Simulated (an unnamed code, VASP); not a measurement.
# TiO2 in VASP and in the unnamed code

```
CELL_PARAMETERS angstrom
3.38852 0.00000 0.00000
0.00000 3.38852 0.00000
0.00000 0.00000 5.34146
ATOMIC_POSITIONS crystal
Ti 0.50000 0.50000 0.50000
Ti 0.00000 0.00000 0.00000
O 0.00000 0.50000 0.65684
O 0.50000 0.00000 0.84316
O 0.50000 0.00000 0.34316
O 0.00000 0.50000 0.15684
```

Alike in both runs: functional PBE; k mesh 8 × 8 × 4; occupations gaussian, width 0.02 eV; no spin polarisation.

The unnamed code relaxed the structure, and its values are those at the end. VASP's run is a single point on that final structure, the one shown.

```csv
,VASP,unnamed code
version,VASP 6.6.1,unnamed code
potentials or method,"VASP PAW PBE potentials, release 64 (Ti_sv, O)","scalar-relativistic, plane waves, PAW"
plane-wave cutoff (eV),520,420
valence electrons in the cell,48,48
```

|  | VASP | unnamed code | unnamed code less VASP |
| --- | --- | --- | --- |
| gap on the k mesh at the Fermi level (eV) | 2.55 | 2.57 | +0.017 |
| least direct gap on the mesh (eV) | 2.57 | 2.58 | +0.017 |
| pressure (GPa) | 0.8 | 0.0 | -0.77 |
| rms of the force components (eV/Å) | 0.030 | 0.000 | -0.0298 |

Cost of the runs:

- unnamed code: 44 s of wall time on 1 thread of an Intel Xeon Platinum 8259CL (Skylake/Cascade Lake), started by `dft run input.yaml --threads 1 --pin off --max-ram 2560MiB --backend cpu --events-out ev --progress --plain --runs-dir out`.

Each run was timed once on a host shared with other jobs, which can slow it. The unnamed code's time covers its whole relaxation, of 8 steps. The unnamed code was a development build.
